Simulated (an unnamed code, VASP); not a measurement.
## One calculation of Al2O3, two programs

```
Al O
1.0
     2.40435    1.49752    4.40919
    -2.40435    1.49752    4.40919
     0.00000   -2.66695    4.30508
Al O
4 6
Direct
  0.85215 0.85215 0.85215
  0.64785 0.64785 0.64785
  0.14785 0.14785 0.14785
  0.35215 0.35215 0.35215
  0.05618 0.44382 0.75000
  0.75000 0.05618 0.44382
  0.44382 0.75000 0.05618
  0.94382 0.55618 0.25000
  0.25000 0.94382 0.55618
  0.55618 0.25000 0.94382
```

Change from the starting cell: strain +0.0500 x Voigt [0, 0, 0, 1, 0, 0], atoms carried along.

Alike in both runs: task single point; functional PBE; k mesh 6 × 6 × 6; occupations gaussian, width 0.05 eV; no spin polarisation.

```csv
,VASP,unnamed code
version,VASP 6.6.1,unnamed code
potentials or method,"VASP PAW PBE potentials, release 64 (Al, O)","scalar-relativistic, plane waves, PAW"
plane-wave cutoff (eV),600,420
valence electrons in the cell,48,48
```

VASP gave:

```
gap on the k mesh at the Fermi level (eV)                     : 5.81
least direct gap on the mesh (eV)                             : 5.81
pressure (GPa)                                                : 0.2
traceless stress, the component that is largest in VASP (GPa) : -7.23
rms of the force components (eV/Å)                            : 0.128
```

Task: Estimate the unnamed code's values.

Result: gap on the k mesh at the Fermi level (eV): 5.81; least direct gap on the mesh (eV): 5.81; pressure (GPa): 0.6; traceless stress, the component that is largest in VASP (GPa): -7.19; rms of the force components (eV/Å): 0.128.

Atom by atom the forces differ by 0.002 eV/Å (rms over components).

Cost of the runs:

- unnamed code: 2.8 s of wall time on 2 threads of an Intel Xeon 6975P-C (Granite Rapids), started by `dft run input.yaml --threads 2 --pin off --max-ram 5120MiB --backend cpu --events-out ev --progress --plain --runs-dir out`.

Each time is that of a single run on a host shared with other jobs, which can slow it. A run may also have computed things that aren't shown. The unnamed code was a development build.
